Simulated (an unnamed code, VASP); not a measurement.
One calculation of P, two programs

File INCAR:

```
PREC = Accurate
ENCUT = 520
EDIFF = 1E-6
ISMEAR = 0
SIGMA = 0.03
LREAL = F
LASPH = T
NELM = 60
ALGO = Normal
ISIF = 2
LWAVE = F
LCHARG = F
GGA = PE
NBANDS = 30
```

File KPOINTS:

```
regular mesh
0
Gamma
  10 7 3
```

Contents of POSCAR:

```
P
1.0
   -3.3104324909      0.0000000000      0.0000000000
    0.0000000000      0.0000000000     -4.5577726732
   -0.8276081227    -11.2854350009      1.1394431683
P
8
Direct
   -0.2110176965      0.2972974520      0.8440707859
    0.4139823035      0.1722974520      0.3440707859
   -0.0860176965      0.4997379410      0.3440707859
    0.2889823035      0.6247379410      0.8440707859
   -0.1639823035      1.0777025480      0.6559292141
    0.4610176965      0.9527025480      0.1559292141
   -0.0389823035      0.6252620590      0.1559292141
    0.3360176965      0.7502620590      0.6559292141
```

Input for the unnamed code:

```yaml
crystal:
  lattice:
    - [-3.3104324909, 0.0, 0.0]
    - [0.0, 0.0, -4.5577726732]
    - [-0.8276081227, -11.2854350009, 1.1394431683]
  atoms:
    - { symbol: P, position: [-0.2110176965, 0.297297452, 0.8440707859] }
    - { symbol: P, position: [0.4139823035, 0.172297452, 0.3440707859] }
    - { symbol: P, position: [-0.0860176965, 0.499737941, 0.3440707859] }
    - { symbol: P, position: [0.2889823035, 0.624737941, 0.8440707859] }
    - { symbol: P, position: [-0.1639823035, 1.077702548, 0.6559292141] }
    - { symbol: P, position: [0.4610176965, 0.952702548, 0.1559292141] }
    - { symbol: P, position: [-0.0389823035, 0.625262059, 0.1559292141] }
    - { symbol: P, position: [0.3360176965, 0.750262059, 0.6559292141] }
basis:
  ecutwfc: 420
kpoints:
  mp_grid: { grid: [10, 7, 3] }
hamiltonian:
  xc: pbe
scf:
  occupations: { method: gaussian, width: 0.03 }
output:
  forces: true
  stress: true
  eigenvalues: true
```

Alike in both runs: task single point; functional PBE; k mesh 10 × 7 × 3; occupations gaussian, width 0.03 eV; no spin polarisation.

|  | VASP | unnamed code |
| --- | --- | --- |
| version | VASP 6.6.1 | unnamed code |
| potentials or method | VASP PAW PBE potentials, release 64 (P) | scalar-relativistic, plane waves, PAW |
| plane-wave cutoff (eV) | 520 | 420 |
| valence electrons in the cell | 40 | 40 |

The unnamed code gave:

| Item | Value |
| --- | --- |
| gap on the k mesh at the Fermi level (eV) | 0.33 |
| least direct gap on the mesh (eV) | 0.33 |
| pressure (GPa) | 0.1 |
| traceless stress, the component that is largest in VASP (GPa) | -0.15 |
| rms of the force components (eV/Å) | 0.019 |

Which values does VASP return?

gap on the k mesh at the Fermi level (eV): 0.34; least direct gap on the mesh (eV): 0.34; pressure (GPa): -0.2; traceless stress, the component that is largest in VASP (GPa): -0.14; rms of the force components (eV/Å): 0.037.

Atom by atom the forces differ by 0.030 eV/Å (rms over components). With one functional, cell and mesh, what is left measures potentials, basis and numerics.

Time and hardware:

|  | unnamed code | VASP |
| --- | --- | --- |
| wall time | 21 s | not given |
| run on | 2 threads | 1 core |
| processor | Intel Xeon Platinum 8259CL (Skylake/Cascade Lake) | Intel Xeon 6975P-C (Granite Rapids) |
| launch command | `dft run input.yaml --threads 2 --pin off --max-ram 5120MiB --backend cpu --events-out ev --progress --plain --runs-dir out` | `mpirun -np 1 vasp_std > vasp.out` |

Each run was timed once on a shared host, so it is rough. A time includes anything else that the run computed. The unnamed code was a development build. These times show the scale of the cost.
